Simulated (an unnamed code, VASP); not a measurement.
TePtSe3: VASP beside the unnamed code

```xyz
5
Lattice="3.2685 1.8871 3.4074 -3.2685 1.8871 3.4074 0.0000 -3.7742 3.4074" Properties=species:S:1:pos:R:3 pbc="T T T"
Te    0.0000    0.0000    5.1111
Pt    0.0000    0.0000    0.0000
Se   -1.3583   -2.3526    5.1111
Se    2.7166    0.0000    5.1111
Se   -1.3583    2.3526    5.1111
```

Change from the starting cell: species swapped into the Ag3SI type (R32, No. 155).

Alike in both runs: functional PBE; k mesh 6 × 6 × 6; occupations gaussian, width 0.1 eV; no spin polarisation.

The unnamed code relaxed the structure, and its values are those at the end. VASP's run is a single point on that final structure, the one shown.

|  | VASP | unnamed code |
| --- | --- | --- |
| version | VASP 6.6.1 | unnamed code |
| potentials or method | VASP PAW PBE potentials, release 64 (Te, Pt, Se) | scalar-relativistic, plane waves, PAW |
| plane-wave cutoff (eV) | 520 | 420 |
| valence electrons in the cell | 34 | 82 |

The unnamed code gave:

* gap on the k mesh at the Fermi level (eV): none
* pressure (GPa): 0.0

Question: Which values does VASP return?

Answer: gap on the k mesh at the Fermi level (eV): none; pressure (GPa): -0.1.

A gap of «none» marks a metal or a gap that the smearing closes. The functional is the same, so the differences come from potentials, cutoffs and numerics. VASP's potentials hold 34 valence electrons a cell and the unnamed code's 82, so a difference there can come from the potentials and not from the codes.

Neither program's run includes spin-orbit coupling.

Run times:

- unnamed code: 124 s of wall time on 1 thread of an Intel Xeon 6975P-C (Granite Rapids), started by `dft run input.yaml --threads 1 --pin off --max-ram 2560MiB --backend cpu --events-out ev --progress --plain --runs-dir out`.

Each time is that of a single run on a shared host, so it is rough. The unnamed code's time covers its whole relaxation, of 12 steps. The unnamed code was a development build.
